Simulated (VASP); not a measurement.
# Ag2ClF (R-3m) in VASP: electric field gradients with PBE+D3(BJ)

Aim: the electric field gradients of Ag2ClF with PBE+D3(BJ).

Program: VASP 6.6.1. These are calculated values, not measurements. Logs are shortened: lines on timing, memory, paths and dates and some standing lists are left out, and cuts for length are marked.

### 1 The cell of the first run

The structure is trigonal, space group R-3m (No. 166). Conventional cell: a = 3.909 Å, b = 3.909 Å, c = 15.754 Å, α = 90.00°, β = 90.00°, γ = 120.00°. Within 3.3 Å of Ag (site symmetry 3m) lie 3 F at 2.51 Å and 3 Cl at 2.73 Å and 3 Ag at 3.14 Å. Cl (site symmetry -3m) has 8 Ag at 2.73 to 3.71 Å and 6 F at 3.46 Å and 6 Cl at 3.91 Å within 4.0 Å. Within 3.3 Å of F (site symmetry -3m) lie 6 Ag at 2.51 Å.

### 2 Electric field gradients, PBE+D3(BJ)

The input, INCAR:

```
SYSTEM = Ag2ClF
  ALGO = Normal
  EDIFF = 1E-8
  ENCUT = 520
  GGA = PE
  ISIF = 2
  ISMEAR = -1
  IVDW = 12
  LASPH = .True.
  LCHARG = .False.
  LEFG = .True.
  LREAL = .False.
  LWAVE = .False.
  NBANDS = 26
  NELM = 100
  PREC = Accurate
  SIGMA = 0.15
```

The input, KPOINTS:

```
k-points
0
Gamma
  12 12 12
  0 0 0
```

The input, POSCAR:

```
Ag2ClF
1.0
    1.9544295204      1.1283904097      5.2513144565
   -1.9544295204      1.1283904097      5.2513144565
    0.0000000000     -2.2567808194      5.2513144565
Ag Cl F
2 1 1
Direct
    0.2642120564      0.2642120564      0.2642120564
    0.7357879436      0.7357879436      0.7357879436
    0.5000000000      0.5000000000      0.5000000000
    0.0000000000      0.0000000000      0.0000000000
```

Potentials or basis: VASP PAW PBE potentials, release 64 (Ag, Cl, F).

The run is started by

```sh
$ cat potpaw_PBE.64/Ag/POTCAR potpaw_PBE.64/Cl/POTCAR potpaw_PBE.64/F/POTCAR > POTCAR
$ mpirun -np 1 vasp_std > vasp.out
```

OUTCAR:

```text
SYSTEM = Ag2ClF
   EDIFF = 1E-8
   ENCUT = 520
   GGA = PE
   ISIF = 2
   ISMEAR = -1
   IVDW = 12
   LASPH = .True.
   LREAL = .False.
   NELM = 100
   PREC = Accurate
 IVDW          = 12

 ion  position               nearest neighbor table
   1  0.264  0.264  0.264-   4 2.51   4 2.51   4 2.51   3 2.73   3 2.73   3 2.73   2 3.14   2 3.14
                             2 3.14
   2  0.736  0.736  0.736-   4 2.51   4 2.51   4 2.51   3 2.73   3 2.73   3 2.73   1 3.14   1 3.14
                             1 3.14
   3  0.500  0.500  0.500-   1 2.73   2 2.73   1 2.73   1 2.73   2 2.73   2 2.73
   4  0.000  0.000  0.000-   2 2.51   1 2.51   2 2.51   2 2.51   1 2.51   1 2.51

  LATTYP: Found a trigonal (rhomboedric) cell.
 ALAT       =     5.7157119581
 COS(alpha) =     0.7661543185

  Lattice vectors:

 A1 = (   1.9544295204,   1.1283904097,   5.2513144565)
 A2 = (  -1.9544295204,   1.1283904097,   5.2513144565)
 A3 = (   0.0000000000,  -2.2567808194,   5.2513144565)

Analysis of symmetry for initial positions (statically):
=====================================================================
 Subroutine PRICEL returns:
 Original cell was already a primitive cell.

 Routine SETGRP: Setting up the symmetry group for a
 trigonal (rhombohedral) supercell.

 Subroutine GETGRP returns: Found 12 space group operations
 (whereof 12 operations were pure point group operations)
 out of a pool of 12 trial point group operations.

The static configuration has the point symmetry D_3d.

Analysis of symmetry for dynamics (positions and initial velocities):
=====================================================================
 Subroutine PRICEL returns:
 Original cell was already a primitive cell.

 Routine SETGRP: Setting up the symmetry group for a
 trigonal (rhombohedral) supercell.

 Subroutine GETGRP returns: Found 12 space group operations
 (whereof 12 operations were pure point group operations)
 out of a pool of 12 trial point group operations.

The dynamic configuration has the point symmetry D_3d.

 Subroutine INISYM returns: Found 12 space group operations
 (whereof 12 operations are pure point group operations),
 and found     1 'primitive' translations

----------------------------------------------------------------------------------------

                                     Primitive cell

  volume of cell :      69.4862

  direct lattice vectors                    reciprocal lattice vectors
     1.954429520  1.128390410  5.251314457     0.255829128  0.147703016  0.063476171
    -1.954429520  1.128390410  5.251314457    -0.255829128  0.147703016  0.063476171
     0.000000000 -2.256780819  5.251314457     0.000000000 -0.295406032  0.063476171

  length of vectors
     5.715711958  5.715711958  5.715711958     0.302148884  0.302148884  0.302148884

  position of ions in fractional coordinates (direct lattice)
     0.264212056  0.264212056  0.264212056
     0.735787944  0.735787944  0.735787944
     0.500000000  0.500000000  0.500000000
     0.000000000  0.000000000  0.000000000

  ion indices of the primitive-cell ions
   primitive index   ion index
                 1           1
                 2           2
                 3           3
                 4           4

----------------------------------------------------------------------------------------

 KPOINTS: k-points

Automatic generation of k-mesh.
 Grid dimensions read from file:
 generate k-points for:   12   12   12

 Generating k-lattice:

  Cartesian coordinates                     Fractional coordinates (reciprocal lattice)
     0.021319094  0.012308585  0.005289681     0.083333333  0.000000000  0.000000000
[... 42 lines left out ...]
   number of dos      NEDOS =    301   number of ions     NIONS =      4
   total plane-waves  NPLWV = 110592
   dimension x,y,z NGX =    48 NGY =   48 NGZ =   48
   dimension x,y,z NGXF=    96 NGYF=   96 NGZF=   96
   ions per type =               2   1   1
   NGX,Y,Z   is equivalent  to a cutoff of  13.96, 13.96, 13.96 a.u.
   NGXF,Y,Z  is equivalent  to a cutoff of  27.92, 27.92, 27.92 a.u.
 SYSTEM =  Ag2ClF
   PREC   = accura    normal or accurate (medium, high low for compatibility)
   ISTART =      0    job   : 0-new  1-cont  2-samecut
   ICHARG =      2    charge: 1-file 2-atom 10-const
   ISPIN  =      1    spin polarized calculation?
   LNONCOLLINEAR =      F non collinear calculations
   LSORBIT =      F    spin-orbit coupling
   LASPH  =      T    aspherical Exc in radial PAW
   ENCUT  =  520.0 eV  38.22 Ry    6.18 a.u.  10.63 10.63 10.63*2*pi/ulx,y,z
   NELM   =    100;   NELMIN=  2; NELMDL= -5     # of ELM steps
   EDIFF  = 0.1E-07   stopping-criterion for ELM
   LREAL  =      F    real-space projection
   EDIFFG = 0.1E-06   stopping-criterion for IOM
   NSW    =      0    number of steps for IOM
   IBRION =     -1    ionic relax: 0-MD 1-quasi-New 2-CG
   NFREE  =      0    steps in history (QN), initial steepest desc. (CG)
   ISIF   =      2    stress and relaxation
   ISYM   =      2    0-nonsym 1-usesym 2-fastsym
   POTIM  = 0.5000    time-step for ionic-motion
   TEBEG  =    0.0;   TEEND  =   0.0 temperature during run
   PSTRESS=    0.0 pullay stress
   NELECT =      36.0000    total number of electrons
   NUPDOWN=      -1.0000    fix difference up-down
   EMIN   =  10.00;   EMAX   =-10.00  energy-range for DOS
   EFERMI =   0.00;   METHOD = LEGACY
   ISMEAR =    -1;   SIGMA  =   0.15  broadening in eV -4-tet -1-fermi 0-gaus
   EFERMI_NEDOS =   21; number of points for ismear=-14 and -15
   IALGO  =     38    algorithm
   IMIX   =      4    mixing-type and parameters
     AMIX     =   0.40;   BMIX     =  1.00
     AMIX_MAG =   1.60;   BMIX_MAG =  1.00
  volume/ion in A,a.u.               =      17.37       117.23
  Fermi-wavevector in a.u.,A,eV,Ry     =   1.314850  2.484706 23.522156  1.728830
  Thomas-Fermi vector in A             =   2.445074
   LORBIT       =      0    0 simple, 1 ext, 2 COOP (PROOUT), +10 PAW based schemes
   GGA     = PE    functional components
   LHFCALC =     F    Hartree Fock is set to
   AEXX    =    0.0000 exact exchange contribution
   IVDW    =    12    specifies the selected vdW correction
   LEPSILON=     F    determine dielectric tensor
   LRPA    =     F    only Hartree local field effects (RPA)
 non-spin polarized calculation
  energy-cutoff  :      520.00
  volume of cell :       69.49
 maximum number of plane-waves:      1900
 NGX is ok and might be reduce to    48
   NGX = 21   NGY = 21   NGZ = 21

 number of electron      36.0000001 magnetization

 Free energy of the ion-electron system (eV)
  ---------------------------------------------------
  ext. energy  EPLUGINS =         0.00000000
  ---------------------------------------------------
  free energy    TOTEN  =       -11.80196512 eV

  energy without entropy =      -11.77877746  energy(sigma->0) =      -11.79037129

 E-fermi :   4.3889     XC(G=0): -10.5083

 val. band max:        4.2185851208   @ k =   0.0833   0.0833  -0.0000
 cond. band min:       4.4175142929   @ k =   0.1667   0.1667   0.1667
 fundamental gap:      0.1989291721
 Fermi energy:         4.3888853522

 k-point     1 :       0.0000    0.0000    0.0000
  band No.  band energies     occupation
      1     -17.8847      2.00000
      2     -11.0610      2.00000
      3      -1.2130      2.00000
      4      -0.8065      2.00000
      5      -0.8065      2.00000
      6       1.1813      2.00000
[... 685 lines left out ...]
     25      15.6386      0.00000
     26      16.2040      0.00000

 [... further k-points ...]

------------------------ aborting loop because EDIFF is reached ----------------------------------------

 Edisp (eV)   -1.20173

 E8    (eV) :    -0.4822

  FORCE on cell =-STRESS in cart. coord.  units (eV):
  Direction    XX          YY          ZZ          XY          YZ          ZX
  --------------------------------------------------------------------------------------
  -------------------------------------------------------------------------------------
  Total      -0.10555    -0.10555    -0.09423     0.00000     0.00000     0.00000
  in kB      -2.43364    -2.43364    -2.17273     0.00000     0.00000     0.00000
  external pressure =       -2.35 kB  Pullay stress =        0.00 kB

 VOLUME and BASIS-vectors are now :
 -----------------------------------------------------------------------------
  energy-cutoff  :      520.00
  volume of cell :       69.49
      direct lattice vectors                 reciprocal lattice vectors
     1.954429520  1.128390410  5.251314457     0.255829128  0.147703016  0.063476171
    -1.954429520  1.128390410  5.251314457    -0.255829128  0.147703016  0.063476171
     0.000000000 -2.256780819  5.251314457     0.000000000 -0.295406032  0.063476171

 POSITION                                       TOTAL-FORCE (eV/Angst)
 -----------------------------------------------------------------------------------
      0.00000      0.00000      4.16238         0.000000     -0.000000     -0.002531
      0.00000      0.00000     11.59156         0.000000      0.000000      0.002531
      0.00000      0.00000      7.87697        -0.000000      0.000000     -0.000000
      0.00000      0.00000      0.00000         0.000000     -0.000000      0.000000
 -----------------------------------------------------------------------------------
    total drift:                                0.000000     -0.000000      0.000000

  FREE ENERGIE OF THE ION-ELECTRON SYSTEM (eV)
  ---------------------------------------------------
  free  energy   TOTEN  =       -13.0036946742 eV

  energy  without entropy=      -12.9805070128  energy(sigma->0) =      -12.99210084

 Electric field gradients (V/A^2)
---------------------------------------------------------------------
 ion       V_xx      V_yy      V_zz      V_xy      V_xz      V_yz
---------------------------------------------------------------------
   1     -13.899   -13.899    27.798    -0.000     0.000    -0.000
   2     -13.899   -13.899    27.798     0.000    -0.000    -0.000
   3      -9.532    -9.532    19.064    -0.000    -0.000    -0.000
   4      28.884    28.884   -57.768    -0.000     0.000    -0.000
---------------------------------------------------------------------

 Electric field gradients after diagonalization (V/A^2)
 (convention: |V_zz| > |V_xx| > |V_yy|)
----------------------------------------------------------------------
 ion       V_xx      V_yy      V_zz     asymmetry (V_yy - V_xx)/ V_zz
----------------------------------------------------------------------
   1     -13.899   -13.899    27.798       0.000
   2     -13.899   -13.899    27.798       0.000
   3      -9.532    -9.532    19.064       0.000
   4      28.884    28.884   -57.768       0.000
----------------------------------------------------------------------

           NMR quadrupolar parameters

 Cq : quadrupolar parameter    Cq=e*Q*V_zz/h
 eta: asymmetry parameters     (V_yy - V_xx)/ V_zz
 Q  : nuclear electric quadrupole moment in mb (millibarn)
----------------------------------------------------------------------
 ion       Cq(MHz)       eta       Q (mb)
----------------------------------------------------------------------
   1       0.067       0.000       1.000
   2       0.067       0.000       1.000
   3       0.046       0.000       1.000
   4      -0.140       0.000       1.000
----------------------------------------------------------------------
```

Wall time 8.9 min (1 thread of Intel Xeon Platinum 8488C (Sapphire Rapids), shared host); peak memory 0.56 GiB.

Results:

- Free energy: -13.0037 eV
- Pressure: -0.2 GPa
- Band gap on the k mesh: zero (filled and empty bands touch)
- Largest electric field gradient by atom: Ag +27.8; Cl +19.1; F -57.8 V/Å²
- Dispersion energy per atom: -0.300 eV

Forces on the atoms (eV/Å):
```
Ag   0.000  0.000 -0.003
Ag   0.000  0.000  0.003
Cl   0.000  0.000  0.000
F    0.000  0.000  0.000
```

Electric field gradients, principal values (V/Å²):
```csv
atom,least,middle,greatest (by size)
1 Ag,-13.899,-13.899,27.798
2 Ag,-13.899,-13.899,27.798
3 Cl,-9.532,-9.532,19.064
4 F,28.884,28.884,-57.768
```

Caveat: semilocal functionals underestimate gaps, and a narrow one can read as zero; without QUAD_EFG the Cq values of the log hold for a quadrupole moment of 1 mb, not for the nuclei.

The gap in the log of VASP goes by the Fermi energy; the results here count the filled bands.